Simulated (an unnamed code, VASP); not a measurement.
Sr3ZrO4: VASP beside the unnamed code

The input INCAR:

```
SYSTEM = Sr3ZrO4
PREC = Accurate
ENCUT = 600
EDIFF = 1E-6
ISMEAR = 0
SIGMA = 0.1
LREAL = .False.
LASPH = .True.
NELM = 200
ALGO = Normal
ISIF = 2
LWAVE = .False.
LCHARG = .False.
ISPIN = 2
MAGMOM = 0 0 0 1 0 0 0 0
LORBIT = 11
LMAXMIX = 4
GGA = PE
NBANDS = 47
GGA_COMPAT = .False.
```

File KPOINTS:

```
Automatic mesh
0
Gamma
  4 4 4
  0 0 0
```

The input POSCAR:

```
Sr3ZrO4
1.0
    5.0184425840      0.0000000000      0.0000000000
    0.0000000000      5.0184425840      0.0000000000
    0.0000000000      0.0000000000      5.0184425840
Sr Zr O
3 1 4
Direct
    0.0000000000      0.0000000000      0.5000000000
    0.0000000000      0.5000000000      0.0000000000
    0.5000000000      0.0000000000      0.0000000000
    0.5000000000      0.5000000000      0.5000000000
    0.0000000000      0.0000000000      0.0000000000
    0.5000000000      0.5000000000      0.0000000000
    0.5000000000      0.0000000000      0.5000000000
    0.0000000000      0.5000000000      0.5000000000
```

Input for the unnamed code:

```yaml
crystal:
  lattice:
    - [5.018442584, 0.0, 0.0]
    - [0.0, 5.018442584, 0.0]
    - [0.0, 0.0, 5.018442584]
  atoms:
    - { symbol: Sr, position: [0.0, 0.0, 0.5] }
    - { symbol: Sr, position: [0.0, 0.5, 0.0] }
    - { symbol: Sr, position: [0.5, 0.0, 0.0] }
    - { symbol: Zr, position: [0.5, 0.5, 0.5], spin: 1.0 }
    - { symbol: O, position: [0.0, 0.0, 0.0] }
    - { symbol: O, position: [0.5, 0.5, 0.0] }
    - { symbol: O, position: [0.5, 0.0, 0.5] }
    - { symbol: O, position: [0.0, 0.5, 0.5] }
basis:
  ecutwfc: 420
kpoints:
  mp_grid: { grid: [4, 4, 4] }
hamiltonian:
  xc: pbe
scf:
  occupations: { method: gaussian, width: 0.1 }
  lower_state_search: "off"
output:
  forces: true
  stress: true
  eigenvalues: true
  populations: true
magnetization:
  spin_polarized: true
```

Change from the starting cell: species swapped into the Ba3SrO4 type (Pm-3m, No. 221).

Alike in both runs: task single point; functional PBE; k mesh 4 × 4 × 4; occupations gaussian, width 0.1 eV; collinear spin.

```csv
,VASP,unnamed code
version,VASP 6.6.1,unnamed code
potentials or method,"VASP PAW PBE potentials, release 64 (Sr_sv, Zr_sv, O)","scalar-relativistic, plane waves, PAW"
plane-wave cutoff (eV),600,420
valence electrons in the cell,66,66
```

```csv
,VASP,unnamed code,unnamed code less VASP
gap on the k mesh at the Fermi level (eV),none,none,-
pressure (GPa),0.1,-0.4,-0.51
net moment per atom (μB),0.00,0.00,0.000
```

A gap of «none» marks a metal or a gap that the smearing closes. The unnamed code's warnings: seeded moment not kept.

Time and hardware:

- unnamed code: 9.9 s of wall time on 1 thread of an Intel Xeon Platinum 8375C (Ice Lake), started by `dft run input.yaml --threads 1 --pin off --max-ram 2048MiB --backend cpu --events-out ev --progress --plain --runs-dir out`.

Each run was timed once on a host shared with other jobs, which can slow it. A time includes anything else that the run computed. The unnamed code was a development build. These times show the scale of the cost.
